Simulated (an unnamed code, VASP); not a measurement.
WS2 in VASP and in the unnamed code

Contents of INCAR:

```
PREC = Accurate ; ENCUT = 520
EDIFF = 1E-6 ; ISMEAR = 0
SIGMA = 0.02 ; LREAL = F
LASPH = T ; NELM = 80
ALGO = Normal ; ISIF = 2
LWAVE = F ; LCHARG = F
GGA = PS ; NBANDS = 20
```

File KPOINTS:

```
regular mesh
0
Gamma
  12 12 2
```

POSCAR

```
WS2
1.0
    3.1457762274      0.0000000000      0.0000000000
   -1.5728881137      2.7243221276      0.0000000000
    0.0000000000      0.0000000000     17.4620236936
W S
1 2
Direct
    0.3333333333      0.6666666667      0.0000000000
    0.6666666667      0.3333333333      0.9102792400
    0.6666666667      0.3333333333      0.0897207600
```

Input for the unnamed code:

```yaml
crystal:
  lattice:
    - [3.1457762274, 0.0, 0.0]
    - [-1.5728881137, 2.7243221276, 0.0]
    - [0.0, 0.0, 17.4620236936]
  atoms:
    - { symbol: W, position: [0.3333333333, 0.6666666667, 0.0] }
    - { symbol: S, position: [0.6666666667, 0.3333333333, 0.91027924] }
    - { symbol: S, position: [0.6666666667, 0.3333333333, 0.08972076] }
basis:
  ecutwfc: 420
kpoints:
  mp_grid: { grid: [12, 12, 2] }
  band_path: { path: [VBM, CBM], npoints: 2 }
hamiltonian:
  xc: pbesol
scf:
  occupations: { method: gaussian, width: 0.02 }
output:
  forces: true
  stress: true
  eigenvalues: true
checkpoint:
  read: start.run
  write: ck
  compress: false
  write_wavefunctions: false
  write_every: 100000
```

Alike in both runs: task single point; functional PBEsol; k mesh 12 × 12 × 2; occupations gaussian, width 0.02 eV; no spin polarisation.

|  | VASP | unnamed code |
| --- | --- | --- |
| version | VASP 6.6.1 | unnamed code |
| potentials or method | VASP PAW PBE potentials, release 64 (W_sv, S) | scalar-relativistic, plane waves, PAW |
| plane-wave cutoff (eV) | 520 | 420 |
| valence electrons in the cell | 26 | 26 |

|  | VASP | unnamed code | unnamed code less VASP |
| --- | --- | --- | --- |
| gap on the k mesh at the Fermi level (eV) | 1.94 | 1.94 | -0.005 |
| least direct gap on the mesh (eV) | 1.94 | 1.94 | -0.005 |
| rms of the force components (eV/Å) | 0.012 | 0.001 | -0.0106 |

VASP's potentials were made for PBE, not for PBEsol. Atom by atom the forces differ by 0.011 eV/Å (rms over components).

Spin-orbit coupling is off throughout.

Run times:

- unnamed code: 11 s of wall time on 1 thread of an Intel Xeon Platinum 8259CL (Skylake/Cascade Lake), started by `dft run input.yaml --threads 1 --pin off --max-ram 2560MiB --backend cpu --events-out ev --progress --plain --runs-dir out`.

Each time is that of a single run on a shared host, so it is rough. A time includes anything else that the run computed. The unnamed code was a development build. These times show the scale of the cost.
